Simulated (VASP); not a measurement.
# MgS (I4/mmm) in VASP: single point with PBEsol

Aim: the single point of MgS with PBEsol.

All numbers are computed with VASP 6.6.1; they aren't measurements. Logs are shortened: lines on timing, memory, paths and dates and some standing lists are left out, and cuts for length are marked.

**1. The cell of the first run**

The structure is tetragonal, space group I4/mmm (No. 139). Conventional cell: a = 3.628 Å, b = 3.628 Å, c = 5.211 Å, α = 90.00°, β = 90.00°, γ = 90.00°. Mg (site symmetry 4/mmm) has 6 S at 2.57 to 2.61 Å within 3.4 Å. Within 3.4 Å of S (site symmetry 4/mmm) lie 6 Mg at 2.57 to 2.61 Å.

**2. Single point, PBEsol, non-collinear spin, zero start, spin-orbit coupling**

INCAR

```
SYSTEM = MgS
PREC     = Accurate       ! precision mode
ENCUT    = 600            ! plane-wave cutoff, eV
EDIFF    = 1E-6           ! SCF threshold, eV
ISMEAR   = 0              ! smearing method
SIGMA    = 0.01           ! smearing width, eV
LREAL    = .False.        ! projectors in reciprocal space
LASPH    = .True.         ! aspherical terms in the spheres
NELM     = 200            ! most SCF steps
ALGO     = Normal         ! electronic algorithm
ISIF     = 2              ! what is computed and relaxed
LWAVE    = .False.        ! write WAVECAR
LCHARG   = .False.        ! write CHGCAR
MAGMOM   = 0 0 0 0 0 0    ! initial moments
LORBIT   = 11             ! projections on sites
LSORBIT  = .True.         ! spin-orbit coupling
GGA_COMPAT= .False.      
LORBMOM  = .True.       
GGA      = PS             ! functional
NBANDS   = 20             ! bands
```

KPOINTS

```
regular mesh
0
Gamma
  6 6 6
  0 0 0
```

POSCAR

```
MgS
1.0
    0.0000000000      2.5653969554      2.6055868839
    2.5653969554      0.0000000000      2.6055868839
    2.5653969554      2.5653969554      0.0000000000
Mg S
1 1
Direct
    0.0000000000      0.0000000000      0.0000000000
    0.5000000000      0.5000000000      0.5000000000
```

Potentials or basis: VASP PAW PBE potentials, release 64 (Mg, S).

The run is started by

```bash
$ cat potpaw_PBE.64/Mg/POTCAR potpaw_PBE.64/S/POTCAR > POTCAR
$ mpirun -np 1 vasp_ncl > vasp.out
```

OUTCAR:

```text
SYSTEM = MgS
   PREC = Accurate
   ENCUT = 600
   EDIFF = 1E-6
   ISMEAR = 0
   LREAL = .False.
   LASPH = .True.
   NELM = 200
   ISIF = 2
   LORBIT = 11
   LSORBIT = .True.
   GGA = PS

 ion  position               nearest neighbor table
   1  0.000  0.000  0.000-   2 2.57   2 2.57   2 2.57   2 2.57   2 2.61   2 2.61
   2  0.500  0.500  0.500-   1 2.57   1 2.57   1 2.57   1 2.57   1 2.61   1 2.61

  LATTYP: Found a body centered tetragonal cell.
 ALAT       =     3.6280191672
 C/A-ratio  =     1.4363688635

  Lattice vectors:

 A1 = (  -2.5653969554,   0.0000000000,   2.6055868839)
 A2 = (   2.5653969554,   0.0000000000,   2.6055868839)
 A3 = (   0.0000000000,   2.5653969554,  -2.6055868839)

Analysis of symmetry for initial positions (statically):
=====================================================================
 Subroutine PRICEL returns:
 Original cell was already a primitive cell.

 Routine SETGRP: Setting up the symmetry group for a
 body centered tetragonal supercell.

 Subroutine GETGRP returns: Found 16 space group operations
 (whereof 16 operations were pure point group operations)
 out of a pool of 16 trial point group operations.

The static configuration has the point symmetry D_4h.

Analysis of symmetry for dynamics (positions and initial velocities):
=====================================================================
 Subroutine PRICEL returns:
 Original cell was already a primitive cell.

 Routine SETGRP: Setting up the symmetry group for a
 body centered tetragonal supercell.

 Subroutine GETGRP returns: Found 16 space group operations
 (whereof 16 operations were pure point group operations)
 out of a pool of 16 trial point group operations.

The dynamic configuration has the point symmetry D_4h.

Analysis of structural, dynamic, and magnetic symmetry:
=====================================================================
 Subroutine PRICEL returns:
 Original cell was already a primitive cell.

 Routine SETGRP: Setting up the symmetry group for a
 body centered tetragonal supercell.

 Subroutine GETGRP returns: Found 16 space group operations
 (whereof 16 operations were pure point group operations)
 out of a pool of 16 trial point group operations.

The overall configuration has the point symmetry D_4h.

 Subroutine INISYM returns: Found 16 space group operations
 (whereof 16 operations are pure point group operations),
 and found     1 'primitive' translations

----------------------------------------------------------------------------------------

                                     Primitive cell

  volume of cell :      34.2961

  direct lattice vectors                    reciprocal lattice vectors
     0.000000000  2.565396955  2.605586884    -0.194901611  0.194901611  0.191895347
     2.565396955  0.000000000  2.605586884     0.194901611 -0.194901611  0.191895347
     2.565396955  2.565396955  0.000000000     0.194901611  0.194901611 -0.191895347

  length of vectors
     3.656548174  3.656548174  3.628019167     0.335852796  0.335852796  0.335852796

  position of ions in fractional coordinates (direct lattice)
     0.000000000  0.000000000  0.000000000
     0.500000000  0.500000000  0.500000000

  ion indices of the primitive-cell ions
   primitive index   ion index
                 1           1
                 2           2

----------------------------------------------------------------------------------------

 KPOINTS: regular mesh

Automatic generation of k-mesh.
 Grid dimensions read from file:
 generate k-points for:    6    6    6

 Generating k-lattice:

  Cartesian coordinates                     Fractional coordinates (reciprocal lattice)
    -0.032483602  0.032483602  0.031982558     0.166666667 -0.000000000  0.000000000
     0.032483602 -0.032483602  0.031982558    -0.000000000  0.166666667  0.000000000
     0.032483602  0.032483602 -0.031982558     0.000000000  0.000000000  0.166666667

  Length of vectors
     0.055975466  0.055975466  0.055975466

  Shift w.r.t. Gamma in fractional coordinates (k-lattice)
     0.000000000  0.000000000  0.000000000

 Subroutine IBZKPT returns following result:
 ===========================================
[... 57 lines left out ...]
   TEBEG  =    0.0;   TEEND  =   0.0 temperature during run
   PSTRESS=    0.0 pullay stress
   NELECT =       8.0000    total number of electrons
   NUPDOWN=      -1.0000    fix difference up-down
   EMIN   =  10.00;   EMAX   =-10.00  energy-range for DOS
   EFERMI =   0.00;   METHOD = LEGACY
   ISMEAR =     0;   SIGMA  =   0.01  broadening in eV -4-tet -1-fermi 0-gaus
   EFERMI_NEDOS =   21; number of points for ismear=-14 and -15
   IALGO  =     38    algorithm
   IMIX   =      4    mixing-type and parameters
     AMIX     =   0.40;   BMIX     =  1.00
     AMIX_MAG =   1.60;   BMIX_MAG =  1.00
  volume/ion in A,a.u.               =      17.15       115.72
  Fermi-wavevector in a.u.,A,eV,Ry     =   1.007759  1.904388 13.817774  1.015578
  Thomas-Fermi vector in A             =   2.140584
   LORBIT       =     11    0 simple, 1 ext, 2 COOP (PROOUT), +10 PAW based schemes
   GGA     = PS    functional components
   LHFCALC =     F    Hartree Fock is set to
   AEXX    =    0.0000 exact exchange contribution
   IVDW    =     0    specifies the selected vdW correction
   LEPSILON=     F    determine dielectric tensor
   LRPA    =     F    only Hartree local field effects (RPA)
 Gauss-broadening in eV      SIGMA  =   0.01
  energy-cutoff  :      600.00
  volume of cell :       34.30
 maximum number of plane-waves:      2326
 NGX is ok and might be reduce to    30

 number of electron       8.0000000 magnetization       0.0000000      0.0000000      0.0000000

 number of electron       8.0000000 magnetization      -0.0000000      0.0000000      0.0000000

 number of electron       8.0000000 magnetization       0.0000000     -0.0000000     -0.0000000

 Free energy of the ion-electron system (eV)
  ---------------------------------------------------
  ext. energy  EPLUGINS =         0.00000000
  ---------------------------------------------------
  free energy    TOTEN  =        -9.06994086 eV

  energy without entropy =       -9.06994086  energy(sigma->0) =       -9.06994086

 E-fermi :   4.0980     XC(G=0):  -9.9460

 val. band max:        3.9786928974   @ k =   0.0000   0.0000   0.0000
 cond. band min:       6.6481092703   @ k =   0.5000   0.0000   0.5000
 fundamental gap:      2.6694163729
 Fermi energy:         4.0980126367

 k-point     1 :       0.0000    0.0000    0.0000
  band No.  band energies     occupation
      1      -8.9208      1.00000
      2      -8.9208      1.00000
      3       3.8470      1.00000
      4       3.8470      1.00000
      5       3.9273      1.00000
      6       3.9273      1.00000
[... 541 lines left out ...]
     19      18.7135      0.00000
     20      18.7135      0.00000

 [... further k-points ...]

------------------------ aborting loop because EDIFF is reached ----------------------------------------

  FORCE on cell =-STRESS in cart. coord.  units (eV):
  Direction    XX          YY          ZZ          XY          YZ          ZX
  --------------------------------------------------------------------------------------
  -------------------------------------------------------------------------------------
  Total        0.3552647      0.3552647     -0.0360647      0.0000000      0.0000000     -0.0000000
  in kB       16.5965554     16.5965554     -1.6847990      0.0000000      0.0000000     -0.0000000
  external PRESSURE =      10.5027706 kB  Pullay stress =       0.0000000 kB

 VOLUME and BASIS-vectors are now :
 -----------------------------------------------------------------------------
  energy-cutoff  :      600.00
  volume of cell :       34.30
      direct lattice vectors                 reciprocal lattice vectors
     0.000000000  2.565396955  2.605586884    -0.194901611  0.194901611  0.191895347
     2.565396955  0.000000000  2.605586884     0.194901611 -0.194901611  0.191895347
     2.565396955  2.565396955  0.000000000     0.194901611  0.194901611 -0.191895347

 POSITION                                       TOTAL-FORCE (eV/Angst)
 -----------------------------------------------------------------------------------
      0.00000      0.00000      0.00000         0.000000      0.000000      0.000000
      2.56540      2.56540      2.60559         0.000000      0.000000      0.000000
 -----------------------------------------------------------------------------------
    total drift:                                0.000000      0.000000      0.000000

  FREE ENERGIE OF THE ION-ELECTRON SYSTEM (eV)
  ---------------------------------------------------
  free  energy   TOTEN  =        -9.0699408626 eV

  energy  without entropy=       -9.0699408626  energy(sigma->0) =       -9.06994086

 orbital moment (x)

 # of ion     p       d       tot
 ----------------------------------------
  1        -0.000   0.000   0.000
  2         0.000   0.000   0.000
 ----------------------------------------
            0.000   0.000   0.000

 orbital moment (y)

 # of ion     p       d       tot
 ----------------------------------------
  1        -0.000   0.000   0.000
  2        -0.000   0.000  -0.000
 ----------------------------------------
           -0.000   0.000  -0.000

 orbital moment (z)

 # of ion     p       d       tot
 ----------------------------------------
  1         0.000   0.000   0.000
  2         0.000   0.000   0.000
 ----------------------------------------
            0.000   0.000   0.000

 Spin-Orbit-Coupling matrix elements

 Ion:    1  E_soc:     -0.0000360
 l=   1
     0.0000000    -0.0000059    -0.0000061
    -0.0000059     0.0000000    -0.0000059
    -0.0000061    -0.0000059     0.0000000
 l=   2
     0.0000000     0.0000000     0.0000000     0.0000000    -0.0000000
     0.0000000     0.0000000    -0.0000000     0.0000000    -0.0000000
     0.0000000    -0.0000000     0.0000000    -0.0000000     0.0000000
     0.0000000     0.0000000    -0.0000000     0.0000000    -0.0000000
    -0.0000000    -0.0000000     0.0000000    -0.0000000     0.0000000
 l=   3
     0.0000000     0.0000000     0.0000000     0.0000000     0.0000000     0.0000000     0.0000000
     0.0000000     0.0000000     0.0000000     0.0000000     0.0000000     0.0000000     0.0000000
     0.0000000     0.0000000     0.0000000     0.0000000     0.0000000     0.0000000     0.0000000
     0.0000000     0.0000000     0.0000000     0.0000000     0.0000000     0.0000000     0.0000000
     0.0000000     0.0000000     0.0000000     0.0000000     0.0000000     0.0000000     0.0000000
     0.0000000     0.0000000     0.0000000     0.0000000     0.0000000     0.0000000     0.0000000
     0.0000000     0.0000000     0.0000000     0.0000000     0.0000000     0.0000000     0.0000000

 Ion:    2  E_soc:     -0.0016189
 l=   1
     0.0000000    -0.0002700    -0.0002695
    -0.0002700     0.0000000    -0.0002700
    -0.0002695    -0.0002700     0.0000000
 l=   2
     0.0000000     0.0000000     0.0000000     0.0000000     0.0000000
     0.0000000     0.0000000     0.0000000     0.0000000     0.0000000
     0.0000000     0.0000000     0.0000000     0.0000000     0.0000000
     0.0000000     0.0000000     0.0000000     0.0000000     0.0000000
     0.0000000     0.0000000     0.0000000     0.0000000     0.0000000
 l=   3
     0.0000000     0.0000000     0.0000000     0.0000000     0.0000000     0.0000000     0.0000000
     0.0000000     0.0000000     0.0000000     0.0000000     0.0000000     0.0000000     0.0000000
     0.0000000     0.0000000     0.0000000     0.0000000     0.0000000     0.0000000     0.0000000
     0.0000000     0.0000000     0.0000000     0.0000000     0.0000000     0.0000000     0.0000000
     0.0000000     0.0000000     0.0000000     0.0000000     0.0000000     0.0000000     0.0000000
     0.0000000     0.0000000     0.0000000     0.0000000     0.0000000     0.0000000     0.0000000
     0.0000000     0.0000000     0.0000000     0.0000000     0.0000000     0.0000000     0.0000000

 total charge

# of ion       s       p       d       tot
------------------------------------------
    1        0.140   0.135   0.043   0.317
    2        1.308   2.493   0.000   3.801
--------------------------------------------------
tot          1.448   2.628   0.043   4.118

 magnetization (x)

# of ion       s       p       d       tot
------------------------------------------
    1        0.000   0.000  -0.000  -0.000
    2        0.000   0.000   0.000   0.000
--------------------------------------------------
tot          0.000   0.000  -0.000   0.000

 magnetization (y)

# of ion       s       p       d       tot
------------------------------------------
    1       -0.000   0.000   0.000  -0.000
    2        0.000  -0.000   0.000  -0.000
--------------------------------------------------
tot         -0.000  -0.000   0.000  -0.000

 magnetization (z)

# of ion       s       p       d       tot
------------------------------------------
    1        0.000   0.000   0.000   0.000
    2        0.000   0.000   0.000   0.000
--------------------------------------------------
tot          0.000   0.000   0.000   0.000
```

It took 66 s on 1 thread of Intel Xeon 8481C, shared host; peak memory 0.29 GiB.

Results:

- Free energy: -9.0699 eV
- Pressure: 1.1 GPa
- Net moment: 0.00 μB per cell
- Valence electrons inside the program's atomic spheres: Mg 0.32; S 3.80

Moments on the atoms (μB; x, y, z):
```
Mg  0.00 0.00 0.00
S   0.00 0.00 0.00
```

Caveat: the PAW data sets were made with another functional, which shifts forces and pressure a little.
